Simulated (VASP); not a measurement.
A run of VASP 6.6.1 is set up as follows.

File INCAR:

```
PREC = Accurate
ENCUT = 500
EDIFF = 1E-6
ISMEAR = -1
SIGMA = 0.1
LREAL = False
LASPH = True
NELM = 120
ALGO = Normal
ISIF = 2
LWAVE = False
LCHARG = False
GGA = PS
NBANDS = 35
GGA_COMPAT = False
```

File KPOINTS:

```
Automatic mesh
0
Gamma
  8 8 2
```

The input POSCAR:

```
WS2
1.0
    3.1800000000      0.0000000000      0.0000000000
   -1.5900000000      2.7539607840      0.0000000000
    0.0000000000      0.0000000000     12.5000000000
W S
2 4
Direct
    0.3333330000      0.6666670000      0.2500000000
    0.6666670000      0.3333330000      0.7500000000
    0.3333330000      0.6666670000      0.6250000000
    0.6666670000      0.3333330000      0.1250000000
    0.3333330000      0.6666670000      0.8750000000
    0.6666670000      0.3333330000      0.3750000000
```

Potentials or basis: VASP PAW PBE potentials, release 64 (W_sv, S).

Launch:

```sh
$ cat potpaw_PBE.64/W_sv/POTCAR potpaw_PBE.64/S/POTCAR > POTCAR
$ mpirun -np 1 vasp_std > vasp.out
```

Question: Estimate the pressure.

Answer: -2.6 GPa.

Question: Estimate the largest force.

Answer: 0.133 eV/Å.

Stress tensor (GPa, compression positive):
```
-3.42  0.00  0.00
 0.00 -3.42  0.00
 0.00  0.00 -0.96
```

Caveat: the PAW data sets were made with another functional, which shifts forces and pressure a little; this functional lacks dispersion, which binds layers or chains, so the pressure and a relaxed spacing across them are unreliable.

Cost: the PBEsol single point behind this (6 atoms in its input) took 81 s (wall time) on one MPI rank of Intel Xeon 8481C. The host was shared with other jobs.
